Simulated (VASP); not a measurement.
# MgZn2O3 (P-6m2) in VASP: single point with PBE

Aim: the single point of MgZn2O3 with PBE.

Everything below comes from runs of VASP 6.6.1. Logs are shortened: lines on timing, memory, paths and dates and some standing lists are left out, and cuts for length are marked.

## Step 1: The cell of the first run

It takes space group P-6m2 (No. 187, hexagonal). Conventional cell: a = 3.754 Å, b = 3.754 Å, c = 6.260 Å, α = 90.00°, β = 90.00°, γ = 120.00°. Within 2.9 Å of Mg (site symmetry -6m2) lie 6 O at 2.17 Å and 6 Zn at 2.83 Å. Zn (site symmetry 3m) has 1 O at 1.82 Å within 2.4 Å. O (site symmetry -6m2) has 3 O at 2.17 Å and 3 Mg at 2.17 Å and 6 Zn at 2.83 Å within 2.9 Å. Within 3.3 Å of O (site symmetry -6m2) lie 6 Zn at 2.53 Å and 2 Mg at 3.13 Å. O (site symmetry -6m2) has 2 Zn at 1.82 Å and 3 O at 2.17 Å and 3 Mg at 2.17 Å within 2.4 Å.

## Step 2: Single point, PBE

Contents of INCAR:

```
ALGO     = Normal         # electronic algorithm
EDIFF    = 1E-7           # SCF threshold, eV
ENCUT    = 520            # plane-wave cutoff, eV
GGA      = PE             # functional
ISIF     = 2              # what is computed and relaxed
ISMEAR   = 0              # smearing method
LASPH    = True           # aspherical terms in the spheres
LCHARG   = False          # write CHGCAR
LREAL    = False          # projectors in reciprocal space
LWAVE    = False          # write WAVECAR
NBANDS   = 31             # bands
NELM     = 100            # most SCF steps
PREC     = Accurate       # precision mode
SIGMA    = 0.1            # smearing width, eV
```

Contents of KPOINTS:

```
k-points
0
Gamma
  6 6 4
```

Contents of POSCAR:

```
MgZn2O3
1.0
    3.7536207900      0.0000000000      0.0000000000
   -1.8768104000      3.2507309600      0.0000000000
    0.0000000000      0.0000000000      6.2600583700
Mg Zn O
1 2 3
Direct
    0.0000000000      0.0000000000      0.0000000000
    0.3333333300      0.6666666700      0.2900098600
    0.3333333300      0.6666666700      0.7099901400
    0.6666666700      0.3333333300      0.0000000000
    0.0000000000      0.0000000000      0.5000000000
    0.3333333300      0.6666666700      0.0000000000
```

Potentials or basis: VASP PAW PBE potentials, release 64 (Mg, Zn, O).

Launch:

```bash
cat potpaw_PBE.64/Mg/POTCAR potpaw_PBE.64/Zn/POTCAR potpaw_PBE.64/O/POTCAR > POTCAR
mpirun -np 1 vasp_std > vasp.out
```

OUTCAR:

```text
EDIFF = 1E-7
   ENCUT = 520
   GGA = PE
   ISIF = 2
   ISMEAR = 0
   LASPH = True
   LREAL = False
   NELM = 100
   PREC = Accurate

 ion  position               nearest neighbor table
   1  0.000  0.000  0.000-   4 2.17   6 2.17   4 2.17   6 2.17   4 2.17   6 2.17   2 2.83   3 2.83
                             3 2.83   2 2.83   3 2.83   2 2.83
   2  0.333  0.667  0.290-   6 1.82   3 2.63   1 2.83   1 2.83   1 2.83
   3  0.333  0.667  0.710-   6 1.82   2 2.63   1 2.83   1 2.83   1 2.83
   4  0.667  0.333  0.000-   1 2.17   1 2.17   1 2.17
   5  0.000  0.000  0.500-
   6  0.333  0.667  0.000-   2 1.82   3 1.82   1 2.17   1 2.17   1 2.17

  LATTYP: Found a hexagonal cell.
 ALAT       =     3.7536207900
 C/A-ratio  =     1.6677386236

  Lattice vectors:

 A1 = (   3.7536207900,   0.0000000000,   0.0000000000)
 A2 = (  -1.8768104000,   3.2507309600,   0.0000000000)
 A3 = (   0.0000000000,   0.0000000000,   6.2600583700)

Analysis of symmetry for initial positions (statically):
=====================================================================
 Subroutine PRICEL returns:
 Original cell was already a primitive cell.

 Routine SETGRP: Setting up the symmetry group for a
 hexagonal supercell.

 Subroutine GETGRP returns: Found 12 space group operations
 (whereof 12 operations were pure point group operations)
 out of a pool of 24 trial point group operations.

The static configuration has the point symmetry D_3h.

Analysis of symmetry for dynamics (positions and initial velocities):
=====================================================================
 Subroutine PRICEL returns:
 Original cell was already a primitive cell.

 Routine SETGRP: Setting up the symmetry group for a
 hexagonal supercell.

 Subroutine GETGRP returns: Found 12 space group operations
 (whereof 12 operations were pure point group operations)
 out of a pool of 24 trial point group operations.

The dynamic configuration has the point symmetry D_3h.

 Subroutine INISYM returns: Found 12 space group operations
 (whereof 12 operations are pure point group operations),
 and found     1 'primitive' translations

----------------------------------------------------------------------------------------

                                     Primitive cell

  volume of cell :      76.3853

  direct lattice vectors                    reciprocal lattice vectors
     3.753620790  0.000000000  0.000000000     0.266409437  0.153811560  0.000000000
    -1.876810400  3.250730960  0.000000000     0.000000000  0.307623120  0.000000000
     0.000000000  0.000000000  6.260058370     0.000000000  0.000000000  0.159742919

  length of vectors
     3.753620790  3.753620792  6.260058370     0.307623120  0.307623120  0.159742919

  position of ions in fractional coordinates (direct lattice)
     0.000000000  0.000000000  0.000000000
     0.333333330  0.666666670  0.290009860
     0.333333330  0.666666670  0.709990140
     0.666666670  0.333333330  0.000000000
     0.000000000  0.000000000  0.500000000
     0.333333330  0.666666670  0.000000000

  ion indices of the primitive-cell ions
   primitive index   ion index
                 1           1
                 2           2
                 3           3
                 4           4
                 5           5
                 6           6

----------------------------------------------------------------------------------------

 KPOINTS: k-points

Automatic generation of k-mesh.
 Grid dimensions read from file:
 generate k-points for:    6    6    4

 Generating k-lattice:

  Cartesian coordinates                     Fractional coordinates (reciprocal lattice)
     0.044401573  0.025635260  0.000000000     0.166666667 -0.000000000  0.000000000
     0.000000000  0.051270520  0.000000000     0.000000000  0.166666667  0.000000000
     0.000000000  0.000000000  0.039935730     0.000000000  0.000000000  0.250000000

  Length of vectors
     0.051270520  0.051270520  0.039935730

  Shift w.r.t. Gamma in fractional coordinates (k-lattice)
     0.000000000  0.000000000  0.000000000

 Subroutine IBZKPT returns following result:
 ===========================================

 Found     21 irreducible k-points:

 Following reciprocal coordinates:
            Coordinates               Weight
  0.000000  0.000000  0.000000      1.000000
  0.166667 -0.000000  0.000000      6.000000
  0.333333  0.000000  0.000000      6.000000
  0.500000  0.000000  0.000000      3.000000
  0.166667  0.166667  0.000000      6.000000
  0.333333  0.166667  0.000000     12.000000
[... 13 lines left out ...]
  0.333333  0.166667  0.500000     12.000000
  0.333333  0.333333  0.500000      2.000000
   k-points           NKPTS =     21   k-points in BZ     NKDIM =     21   number of bands    NBANDS=     31
   number of dos      NEDOS =    301   number of ions     NIONS =      6
   total plane-waves  NPLWV =  37632
   dimension x,y,z NGX =    28 NGY =   28 NGZ =   48
   dimension x,y,z NGXF=    56 NGYF=   56 NGZF=   96
   ions per type =               1   2   3
   NGX,Y,Z   is equivalent  to a cutoff of  12.40, 12.40, 12.75 a.u.
   NGXF,Y,Z  is equivalent  to a cutoff of  24.80, 24.80, 25.49 a.u.
 SYSTEM =  unknown system
   PREC   = accura    normal or accurate (medium, high low for compatibility)
   ISTART =      0    job   : 0-new  1-cont  2-samecut
   ICHARG =      2    charge: 1-file 2-atom 10-const
   ISPIN  =      1    spin polarized calculation?
   LNONCOLLINEAR =      F non collinear calculations
   LSORBIT =      F    spin-orbit coupling
   LASPH  =      T    aspherical Exc in radial PAW
   ENCUT  =  520.0 eV  38.22 Ry    6.18 a.u.   6.98  6.98 11.64*2*pi/ulx,y,z
   NELM   =    100;   NELMIN=  2; NELMDL= -5     # of ELM steps
   EDIFF  = 0.1E-06   stopping-criterion for ELM
   LREAL  =      F    real-space projection
   EDIFFG = 0.1E-05   stopping-criterion for IOM
   NSW    =      0    number of steps for IOM
   IBRION =     -1    ionic relax: 0-MD 1-quasi-New 2-CG
   NFREE  =      0    steps in history (QN), initial steepest desc. (CG)
   ISIF   =      2    stress and relaxation
   ISYM   =      2    0-nonsym 1-usesym 2-fastsym
   POTIM  = 0.5000    time-step for ionic-motion
   TEBEG  =    0.0;   TEEND  =   0.0 temperature during run
   PSTRESS=    0.0 pullay stress
   NELECT =      44.0000    total number of electrons
   NUPDOWN=      -1.0000    fix difference up-down
   EMIN   =  10.00;   EMAX   =-10.00  energy-range for DOS
   EFERMI =   0.00;   METHOD = LEGACY
   ISMEAR =     0;   SIGMA  =   0.10  broadening in eV -4-tet -1-fermi 0-gaus
   EFERMI_NEDOS =   21; number of points for ismear=-14 and -15
   IALGO  =     38    algorithm
   IMIX   =      4    mixing-type and parameters
     AMIX     =   0.40;   BMIX     =  1.00
     AMIX_MAG =   1.60;   BMIX_MAG =  1.00
  volume/ion in A,a.u.               =      12.73        85.91
  Fermi-wavevector in a.u.,A,eV,Ry     =   1.362142  2.574076 25.244677  1.855431
  Thomas-Fermi vector in A             =   2.488657
   LORBIT       =      0    0 simple, 1 ext, 2 COOP (PROOUT), +10 PAW based schemes
   GGA     = PE    functional components
   LHFCALC =     F    Hartree Fock is set to
   AEXX    =    0.0000 exact exchange contribution
   IVDW    =     0    specifies the selected vdW correction
   LEPSILON=     F    determine dielectric tensor
   LRPA    =     F    only Hartree local field effects (RPA)
 non-spin polarized calculation
 Gauss-broadening in eV      SIGMA  =   0.10
  energy-cutoff  :      520.00
  volume of cell :       76.39
 maximum number of plane-waves:      2073
 NGX is ok and might be reduce to    28
   NGX = 13   NGY = 13   NGZ = 23

 number of electron      43.9999992 magnetization

 Free energy of the ion-electron system (eV)
  ---------------------------------------------------
  ext. energy  EPLUGINS =         0.00000000
  ---------------------------------------------------
  free energy    TOTEN  =       -21.89711405 eV

  energy without entropy =      -21.87612706  energy(sigma->0) =      -21.88662055

 E-fermi :   2.7064     XC(G=0): -10.3845

 val. band max:        2.6745491675   @ k =   0.1667   0.1667   0.2500
 cond. band min:       2.7071185339   @ k =   0.3333   0.0000   0.0000
 fundamental gap:      0.0325693664
 Fermi energy:         2.7063937747

 k-point     1 :       0.0000    0.0000    0.0000
  band No.  band energies     occupation
      1     -17.7468      2.00000
      2     -14.8205      2.00000
      3     -13.3201      2.00000
      4      -6.0781      2.00000
      5      -5.0390      2.00000
      6      -5.0390      2.00000
[... 23 lines left out ...]
     30      12.7482      0.00000
     31      13.0160      0.00000

 k-point     2 :       0.1667   -0.0000    0.0000
  band No.  band energies     occupation
      1     -17.6047      2.00000
      2     -14.7818      2.00000
      3     -13.5667      2.00000
      4      -6.0369      2.00000
      5      -5.0776      2.00000
      6      -5.0103      2.00000
[... 23 lines left out ...]
     30      12.1657      0.00000
     31      12.8059      0.00000

 k-point     3 :       0.3333    0.0000    0.0000
  band No.  band energies     occupation
      1     -17.2706      2.00000
      2     -14.7037      2.00000
      3     -14.0884      2.00000
      4      -5.9637      2.00000
      5      -5.1572      2.00000
      6      -5.0322      2.00000
[... 23 lines left out ...]
     30      11.0861      0.00000
     31      12.8566      0.00000

 k-point     4 :       0.5000    0.0000    0.0000
  band No.  band energies     occupation
      1     -17.0637      2.00000
      2     -14.6676      2.00000
      3     -14.3769      2.00000
      4      -5.9307      2.00000
      5      -5.1978      2.00000
      6      -5.0780      2.00000
[... 23 lines left out ...]
     30      11.0330      0.00000
     31      12.8424      0.00000

 k-point     5 :       0.1667    0.1667    0.0000
  band No.  band energies     occupation
      1     -17.3632      2.00000
      2     -14.7230      2.00000
      3     -13.9492      2.00000
      4      -5.9811      2.00000
      5      -5.2028      2.00000
      6      -4.9699      2.00000
[... 23 lines left out ...]
     30      12.0890      0.00000
     31      13.6656      0.00000
[... 440 lines left out ...]
     30      10.8856      0.00000
     31      12.9607      0.00000

 k-point    19 :       0.1667    0.1667    0.5000
  band No.  band energies     occupation
      1     -17.3555      2.00000
      2     -14.7284      2.00000
      3     -13.9490      2.00000
      4      -6.3461      2.00000
      5      -5.0673      2.00000
      6      -4.7634      2.00000
[... 23 lines left out ...]
     30      12.4027      0.00000
     31      12.6271      0.00000

 k-point    20 :       0.3333    0.1667    0.5000
  band No.  band energies     occupation
      1     -17.0630      2.00000
      2     -14.6634      2.00000
      3     -14.3667      2.00000
      4      -6.3203      2.00000
      5      -5.2788      2.00000
      6      -4.7373      2.00000
[... 23 lines left out ...]
     30      12.7473      0.00000
     31      12.8063      0.00000

 k-point    21 :       0.3333    0.3333    0.5000
  band No.  band energies     occupation
      1     -16.9525      2.00000
      2     -14.6418      2.00000
      3     -14.5070      2.00000
      4      -6.3095      2.00000
      5      -5.4722      2.00000
      6      -4.7672      2.00000
[... 23 lines left out ...]
     30      13.3075      0.00000
     31      13.6125      0.00000

------------------------ aborting loop because EDIFF is reached ----------------------------------------

  FORCE on cell =-STRESS in cart. coord.  units (eV):
  Direction    XX          YY          ZZ          XY          YZ          ZX
  --------------------------------------------------------------------------------------
  -------------------------------------------------------------------------------------
  Total        2.5258135      2.5258135      0.7738783     -0.0000000     -0.0000000     -0.0000000
  in kB       52.9787918     52.9787918     16.2320533     -0.0000001     -0.0000000     -0.0000000
  external PRESSURE =      40.7298790 kB  Pullay stress =       0.0000000 kB

 VOLUME and BASIS-vectors are now :
 -----------------------------------------------------------------------------
  energy-cutoff  :      520.00
  volume of cell :       76.39
      direct lattice vectors                 reciprocal lattice vectors
     3.753620790  0.000000000  0.000000000     0.266409437  0.153811560  0.000000000
    -1.876810400  3.250730960  0.000000000     0.000000000  0.307623120  0.000000000
     0.000000000  0.000000000  6.260058370     0.000000000  0.000000000  0.159742919

 POSITION                                       TOTAL-FORCE (eV/Angst)
 -----------------------------------------------------------------------------------
      0.00000      0.00000      0.00000        -0.000000      0.000000      0.000000
     -0.00000      2.16715      1.81548        -0.000000      0.000000      3.121356
     -0.00000      2.16715      4.44458        -0.000000      0.000000     -3.121356
      1.87681      1.08358      0.00000        -0.000000      0.000000      0.000000
      0.00000      0.00000      3.13003        -0.000000      0.000000      0.000000
     -0.00000      2.16715      0.00000         0.000000     -0.000000      0.000000
 -----------------------------------------------------------------------------------
    total drift:                                0.000017     -0.000010     -0.000000

  FREE ENERGIE OF THE ION-ELECTRON SYSTEM (eV)
  ---------------------------------------------------
  free  energy   TOTEN  =       -21.8971140460 eV

  energy  without entropy=      -21.8761270635  energy(sigma->0) =      -21.88662055
```

Wall time 44 s (1 thread of Intel Xeon Platinum 8488C (Sapphire Rapids), shared host); peak memory 0.21 GiB.

What came out:

| Item | Value |
| --- | --- |
| Free energy | -21.8971 eV |
| Pressure | 4.1 GPa |
| Largest force | 3.121 eV/Å |
| Band gap on the k mesh | zero (band 22 reaches 3.09 eV, above the bottom of band 23 at 1.28 eV) |

Forces in eV/Å, atoms in the order of the input:
```
Mg   0.000  0.000  0.000
Zn   0.000  0.000  3.121
Zn   0.000  0.000 -3.121
O    0.000  0.000  0.000
O    0.000  0.000  0.000
O    0.000  0.000  0.000
```

Caveat: forces of over 1 eV/Å act on the atoms, so gaps and moduli don't describe the material at rest.
